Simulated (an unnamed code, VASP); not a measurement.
**Two plane-wave programs on ScAl3N4**

```
Sc Al N
1.0
    -3.22150    0.00000    0.00000
     0.00000    5.57980    0.00000
     1.61075   -2.78990   -5.06150
Sc Al N
1 3 4
Direct
  0.00000 0.33333 0.00000
  0.50000 0.83333 0.00000
  0.75000 0.41667 0.50000
  0.25000 0.91667 0.50000
  0.80900 0.14233 0.61800
  0.30900 0.64233 0.61800
  0.55900 0.22567 0.11800
  0.05900 0.72567 0.11800
```

Alike in both runs: task single point; functional PBEsol; k mesh 6 × 6 × 6; occupations gaussian, width 0.1 eV; no spin polarisation.

|  | VASP | unnamed code |
| --- | --- | --- |
| version | VASP 6.6.1 | unnamed code |
| potentials or method | VASP PAW PBE potentials, release 64 (Sc_sv, Al, N) | scalar-relativistic, plane waves, PAW |
| plane-wave cutoff (eV) | 520 | 420 |
| valence electrons in the cell | 40 | 40 |

```tsv
	VASP	unnamed code	unnamed code less VASP
gap on the k mesh at the Fermi level (eV)	3.66	3.65	-0.016
least direct gap on the mesh (eV)	3.92	3.90	-0.018
pressure (GPa)	2.1	1.8	-0.31
traceless stress, the component that is largest in VASP (GPa)	2.12	2.06	-0.054
rms of the force components (eV/Å)	1.118	1.089	-0.0292
```

VASP's potentials were made for PBE, not for PBEsol, and the unnamed code warns of the same on its side. Atom by atom the forces differ by 0.030 eV/Å (rms over components).

Cost of the runs:

- unnamed code: 1.5 s of wall time on 8 threads of an Intel Xeon 6975P-C (Granite Rapids), started by `dft run input.yaml --threads 8 --pin off --max-ram 22528MiB --backend cpu --events-out ev --progress --plain --runs-dir out`.

Each run was timed once on a host shared with other jobs, which can slow it. A time includes anything else that the run computed. The unnamed code was a development build. These times show the scale of the cost.
